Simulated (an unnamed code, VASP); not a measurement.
## Two plane-wave programs on Be

```
CELL_PARAMETERS angstrom
2.22880 0.00000 0.00000
-1.11440 1.93020 0.00000
0.00000 0.00000 3.50953
ATOMIC_POSITIONS crystal
Be 0.00000 0.00000 0.00000
Be 0.33333 0.66667 0.50000
```

Alike in both runs: functional LDA; k mesh 27 × 27 × 15; no spin polarisation.

The unnamed code relaxed the structure, and its values are those at the end. VASP's run is a single point on that final structure, the one shown.

```csv
,VASP,unnamed code
version,VASP 6.6.1,unnamed code
potentials or method,"VASP PAW LDA potentials, release 64 (Be)","plane-wave PAW, scalar-relativistic"
plane-wave cutoff (eV),520,420
occupations,"methfessel-paxton of order 1, width 0.1 eV","cold, width 0.1 eV"
valence electrons in the cell,4,4
```

|  | VASP | unnamed code | unnamed code less VASP |
| --- | --- | --- | --- |
| pressure (GPa) | 0.5 | 0.0 | -0.50 |

LDA's correlation is that of Perdew and Zunger in VASP and of Perdew and Wang (1992) in the unnamed code.

Cost of the runs:

- unnamed code: 5.7 s of wall time on 4 threads of an Intel Xeon Platinum 8375C (Ice Lake), started by `dft run input.yaml --threads 4 --pin off --max-ram 10240MiB --backend cpu --events-out ev --progress --plain --runs-dir out`.

Each time is that of a single run on a host shared with other jobs, which can slow it. The unnamed code's time covers its whole relaxation, of 6 steps. The unnamed code was a development build.
